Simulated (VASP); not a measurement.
Here is a VASP 6.6.1 calculation.

The input INCAR:

```
ALGO     = Fast           # electronic algorithm
EDIFF    = 1E-6           # SCF threshold, eV
EDIFFG   = -0.01          # ionic threshold
ENCUT    = 600            # plane-wave cutoff, eV
GGA      = PS             # functional
IBRION   = 2              # ionic algorithm
ISIF     = 3              # what is computed and relaxed
ISMEAR   = 0              # smearing method
LASPH    = True           # aspherical terms in the spheres
LCHARG   = False          # write CHGCAR
LREAL    = False          # projectors in reciprocal space
LWAVE    = False          # write WAVECAR
NELM     = 60             # most SCF steps
NSW      = 100            # ionic steps
PREC     = Accurate       # precision mode
SIGMA    = 0.1            # smearing width, eV
```

Contents of KPOINTS:

```
k-points
0
Gamma
  15 15 8
```

Contents of POSCAR:

```
In
1.0
    3.3354847820      0.0000000000      0.0000000000
   -1.6677423910      2.8886145552      0.0000000000
    0.0000000000      0.0000000000      5.5091429200
In
2
Direct
    0.3333333300      0.6666666700      0.2500000000
    0.6666666700      0.3333333300      0.7500000000
```

Potentials or basis: VASP PAW PBE potentials, release 64 (In_d).

Run with:

```sh
$ cat potpaw_PBE.64/In_d/POTCAR > POTCAR
$ mpirun -np 1 vasp_std > vasp.out
```

(1) What does it give for the relaxed volume?

(2) Estimate the space group after relaxing (to 0.1 Å).

(3) Predict the band gap on the k mesh.

(4) What does it give for the relaxed cell?

Results:

(1) 25.76 Å³/atom.

(2) P6_3/mmc (No. 194).

(3) zero (bands 13 and 14 overlap by 6.39 eV).

(4) a = 3.311 Å, b = 3.311 Å, c = 5.426 Å, α = 90.00°, β = 90.00°, γ = 120.00°.

Caveat: the PAW data sets were made with another functional, which shifts forces and pressure a little; spin-orbit coupling is left out, which moves the levels of the heavy elements.

Run time: the PBEsol cell relaxation behind this (2 atoms in its input) took 3.9 min of wall time on one MPI rank of Intel Xeon 6975P-C (Granite Rapids). The host was shared with other jobs, which can slow a run.
